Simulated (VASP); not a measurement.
Wanted: the native input for a VASP 6.6.1 run.

```
Task                   : electric field gradients
Functional             : PBE
Potentials or basis    : VASP PAW PBE potentials, release 64 (Sr_sv, Te)
Cutoff                 : 400 eV
k mesh                 : 7 × 7 × 7
Occupations            : fermi-dirac, width 0.01 eV
Spin                   : no spin polarisation
Dipole correction      : no
Further INCAR settings : ALGO = Normal; EDIFF = 1e-08; NBANDS = 15
```

The structure of SrTe lies in POSCAR:

```
SrTe
1.0
    0.0000000000      3.4061728401      3.3558353104
    3.4061728401      0.0000000000      3.3558353104
    3.4061728401      3.4061728401      0.0000000000
Sr Te
1 1
Direct
    0.0000000000      0.0000000000      0.0000000000
    0.5000000000      0.5000000000      0.5000000000
```

This cell differs from its parent crystal: x and y stretched by +1.5 %, z held.

One way to write it, as run:

INCAR

```
SYSTEM = SrTe
ALGO = Normal ; EDIFF = 1E-8
ENCUT = 400 ; GGA = PE
GGA_COMPAT = .False. ; ISIF = 2
ISMEAR = -1 ; LASPH = .True.
LCHARG = .False. ; LEFG = .True.
LREAL = .False. ; LWAVE = .False.
NBANDS = 15 ; NELM = 120
PREC = Accurate ; SIGMA = 0.01
```

KPOINTS

```
k-points
0
Gamma
  7 7 7
  0 0 0
```

Potentials or basis: VASP PAW PBE potentials, release 64 (Sr_sv, Te).

Run with:

```bash
$ cat potpaw_PBE.64/Sr_sv/POTCAR potpaw_PBE.64/Te/POTCAR > POTCAR
$ mpirun -np 1 vasp_std > vasp.out
```

It gave:

| Property | Result |
| --- | --- |
| Pressure | -0.7 GPa |
| Band gap on the k mesh | 1.87 eV (least direct gap 2.54 eV) |
| Largest electric field gradient by atom | Sr -8.6; Te -13.0 V/Å² |

Caveat: the cell differs from its parent crystal (x and y stretched by +1.5 %, z held); without QUAD_EFG the Cq values of the log hold for a quadrupole moment of 1 mb, not for the nuclei; spin-orbit coupling is left out, which moves the levels of the heavy elements.

It took 18 s on 1 thread of Intel(R) Xeon(R) Platinum 8488C (Sapphire Rapids) (shared host), peak memory 0.19 GiB.
